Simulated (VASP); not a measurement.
Set up this calculation in VASP 6.6.1, as the native input.

```
Task                   : single point
Functional             : r2SCAN
Potentials or basis    : VASP PAW PBE potentials, release 64 (Zr_sv, N)
Cutoff                 : 520 eV
k mesh                 : 1 × 1 × 2
Occupations            : gaussian, width 0.1 eV
Spin                   : no spin polarisation
Dipole correction      : no
Further INCAR settings : ALGO = Normal; EDIFF = 1e-06; NBANDS = 38
```

The system is Zr2N.

```
Zr N
1.0
     5.41169    0.06418   -0.01060
     0.06418    5.36851    0.01709
    -0.00648    0.01045    3.33232
Zr N
4 2
Direct
  0.30532 0.29893 0.00789
  0.71034 0.68743 0.99757
  0.80291 0.21492 0.51133
  0.20677 0.79505 0.48916
  0.00117 0.00493 0.99965
  0.50060 0.51026 0.50577
```

One way to write it, as run:

POSCAR

```
Zr2N
1.0
    5.4116920015      0.0641810053     -0.0105989888
    0.0641810053      5.3685145407      0.0170933839
   -0.0064768525      0.0104454613      3.3323188630
Zr N
4 2
Direct
    0.3053222183      0.2989288023      0.0078890123
    0.7103364472      0.6874281378     -0.0024307968
    0.8029136314      0.2149180654      0.5113314201
    0.2067698786      0.7950469328      0.4891571630
    0.0011679288      0.0049348488     -0.0003489199
    0.5006021249      0.5102645533      0.5057727432
```

INCAR.step1

```
PREC = Accurate
ENCUT = 520
ISMEAR = 0
SIGMA = 0.1
LREAL = F
LASPH = T
NELM = 80
NBANDS = 38
GGA = PE
ALGO = Normal
EDIFF = 1E-4
LWAVE = T
LCHARG = F
```

INCAR.step2

```
PREC = Accurate
ENCUT = 520
EDIFF = 1E-6
ISMEAR = 0
SIGMA = 0.1
LREAL = F
LASPH = T
NELM = 80
ALGO = Normal
ISIF = 2
LWAVE = F
LCHARG = F
METAGGA = R2SCAN
LMIXTAU = T
NBANDS = 38
ISTART = 1
```

KPOINTS

```
Automatic mesh
0
Gamma
  1 1 2
```

Potentials or basis: VASP PAW PBE potentials, release 64 (Zr_sv, N).

Launch:

```console
$ cat potpaw_PBE.64/Zr_sv/POTCAR potpaw_PBE.64/N/POTCAR > POTCAR
$ cp INCAR.step1 INCAR
$ mpirun -np 1 vasp_std > vasp.out
$ cp INCAR.step2 INCAR
$ mpirun -np 1 vasp_std > vasp.out
```

Results of the run:

* Pressure: 4.0 GPa
* Largest force: 2.470 eV/Å
* Band gap on the k mesh: zero (bands 29 and 30 overlap by 1.80 eV)

Caveat: the k points lie up to 1.17 Å⁻¹ apart, too coarse for converged energies and pressures of a metal; the PAW data sets were made with another functional, which shifts forces and pressure a little.

It took 2.2 min on 1 thread of Intel Xeon 8259CL, on a shared host, peak memory 0.21 GiB.
